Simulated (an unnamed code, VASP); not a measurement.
**BeS in VASP and in the unnamed code**

POSCAR

```
BeS
1.0
    3.3002359560     -0.0508236337      0.0000000000
   -1.6941325359      2.8834999932      0.0000000000
    0.0000000000      0.0000000000      5.2552221102
Be S
2 2
Direct
    0.0000000000      0.0000000000      0.0000000000
    0.0000000000      0.0000000000      0.5000000000
    0.3380987047      0.6666309556      0.2500000000
    0.6619012953      0.3333690444      0.7500000000
```

INCAR.step1

```
PREC     = Accurate       # precision mode
ENCUT    = 520            # plane-wave cutoff, eV
EDIFF    = 1E-5           # SCF threshold, eV
ISMEAR   = 0              # smearing method
SIGMA    = 0.01           # smearing width, eV
LREAL    = False          # projectors in reciprocal space
LASPH    = True           # aspherical terms in the spheres
NELM     = 100            # most SCF steps
ALGO     = Normal         # electronic algorithm
ISIF     = 2              # what is computed and relaxed
LWAVE    = True           # write WAVECAR
LCHARG   = False          # write CHGCAR
NBANDS   = 16             # bands
GGA      = PE             # functional
```

INCAR.step2

```
PREC     = Accurate       # precision mode
ENCUT    = 520            # plane-wave cutoff, eV
EDIFF    = 1E-7           # SCF threshold, eV
ISMEAR   = 0              # smearing method
SIGMA    = 0.01           # smearing width, eV
LREAL    = False          # projectors in reciprocal space
LASPH    = True           # aspherical terms in the spheres
NELM     = 100            # most SCF steps
ALGO     = Normal         # electronic algorithm
ISIF     = 2              # what is computed and relaxed
LWAVE    = False          # write WAVECAR
LCHARG   = False          # write CHGCAR
GGA      = PE             # functional
LHFCALC  = True           # exact exchange
HFSCREEN = 0.2079         # screening, 1/A
PRECFOCK = Normal       
NBANDS   = 16             # bands
ISTART   = 1
```

Contents of KPOINTS:

```
Automatic mesh
0
Gamma
  6 6 4
```

Input for the unnamed code:

```yaml
crystal:
  lattice:
    - [3.300235956, -0.0508236337, 0.0]
    - [-1.6941325359, 2.8834999932, 0.0]
    - [0.0, 0.0, 5.2552221102]
  atoms:
    - { symbol: Be, position: [0.0, 0.0, 0.0] }
    - { symbol: Be, position: [0.0, 0.0, 0.5] }
    - { symbol: S, position: [0.3380987047, 0.6666309556, 0.25] }
    - { symbol: S, position: [0.6619012953, 0.3333690444, 0.75] }
kpoints:
  mp_grid: { grid: [6, 6, 4] }
  band_path:
    path:
      - [0.0, 0.0, 0.0]
      - [0.5, 0.0, 0.0]
      - [0.3333333333, 0.3333333333, 0.0]
      - [0.0, 0.0, 0.5]
      - [0.5, 0.0, 0.5]
      - [0.3333333333, 0.3333333333, 0.5]
      - [0.333333, 0.317708, 0.0]
    npoints: 1
hamiltonian:
  xc: hse06
scf:
  occupations: { method: fixed }
  n_extra_bands: 5
output:
  forces: true
  stress: true
  eigenvalues: true
```

Change from the starting cell: shear_xy strain -3.1%.

Alike in both runs: task single point; functional HSE06; k mesh 6 × 6 × 4; no spin polarisation.

|  | VASP | unnamed code |
| --- | --- | --- |
| version | VASP 6.6.1 | unnamed code |
| potentials or method | VASP PAW PBE potentials, release 64 (Be, S) | plane waves, PAW |
| plane-wave cutoff (eV) | 520 | 420 |
| occupations | gaussian, width 0.01 eV | fixed |
| valence electrons in the cell | 16 | 16 |

The unnamed code gave:

| Property | Result |
| --- | --- |
| gap on the k mesh at the Fermi level (eV) | 2.30 |
| pressure (GPa) | -1.6 |
| traceless stress, the component that is largest in VASP (GPa) | 1.41 |

Question: Which values does VASP return?

Answer: gap on the k mesh at the Fermi level (eV): 2.29; pressure (GPa): -1.8; traceless stress, the component that is largest in VASP (GPa): 1.42.

The unnamed code's warnings: stress exchange threshold loose, stress scf threshold loose.

How long it took:

|  | VASP | unnamed code |
| --- | --- | --- |
| wall time | not given | 60 s |
| run on | 1 core | 4 threads |
| processor | Intel Xeon 6975P-C (Granite Rapids) | Arm Neoverse N1 |
| launch command | `mpirun -np 1 vasp_std > vasp.out` | `dft run input.yaml --threads 4 --pin off --max-ram 3686MiB --backend cpu --events-out ev --progress --plain --runs-dir out` |

Each run was timed once on a host shared with other jobs, which can slow it. A time includes anything else that the run computed. The unnamed code was a development build. These times show the scale of the cost.
